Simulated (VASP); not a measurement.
Runs of VASP 6.6.1 on Dy3Br. The structure is that of space group P6/mmm (No. 191), or close to it. The cells are those of the table. The cell was generated, and may not be a known phase.

```csv
task,cell,k mesh,gap on the mesh (eV),pressure (GPa),relaxed volume (Å³/atom)
relaxation of cell and atoms,"relaxed from a = 5.371, b = 5.371, c = 5.245 Å, angles 90.0, 90.0, 120.0°, 4 atoms",12 × 12 × 10,none,0.0,33.18
single point,"a = 5.389, b = 5.389, c = 5.251 Å, angles 90.0, 90.0, 120.0°, 4 atoms",12 × 12 × 10,none,0.2,-
single point,"a = 5.371, b = 5.371, c = 5.245 Å, angles 90.0, 90.0, 120.0°, 4 atoms",6 × 6 × 4,none,0.2,-
relaxation of cell and atoms,"relaxed from a = 5.135, b = 5.135, c = 4.754 Å, angles 90.0, 90.0, 120.0°, 4 atoms",6 × 6 × 4,none,-0.1,(a)
single point,"a = 5.135, b = 5.135, c = 4.754 Å, angles 90.0, 90.0, 120.0°, 4 atoms",6 × 6 × 4,none,13.7,-
```

Alike in all rows: level PBE; potentials or basis VASP PAW PBE potentials, release 64 (Dy_3, Br), 4f in core; no spin polarisation; cutoff (eV) 500; smearing gaussian 0.1 eV.

Task: Estimate the missing entries.

Result: (a) 33.05.

Caveats: spin-orbit coupling is left out, which moves the levels of the heavy elements; the 4f electrons are frozen in the core, so they carry no moment and show no levels; the run has no spin polarisation; the volume moved by over 15 % at a fixed basis, so the end points are rough (at least some runs); the stress differs along the axes, from 6 to 28 GPa (at least some runs).

A k mesh can miss the band edges, and the runs leave out spin-orbit coupling on Br, Dy.

A gap of «none» marks levels without a gap at the run's occupations.

Wall times with 4 atoms in the input: PBE single point (3 runs), 22 s to 2.2 min each; PBE cell relaxation (2 runs), 1.8 to 7 min each. They ran on one MPI rank of AMD EPYC 9R45 (Zen 5) or Intel Xeon 6975P-C (Granite Rapids). Launch command: `mpirun -np 1 vasp_std > vasp.out`. Each time covers all that its run computed. The hosts were shared, so the times are rough.
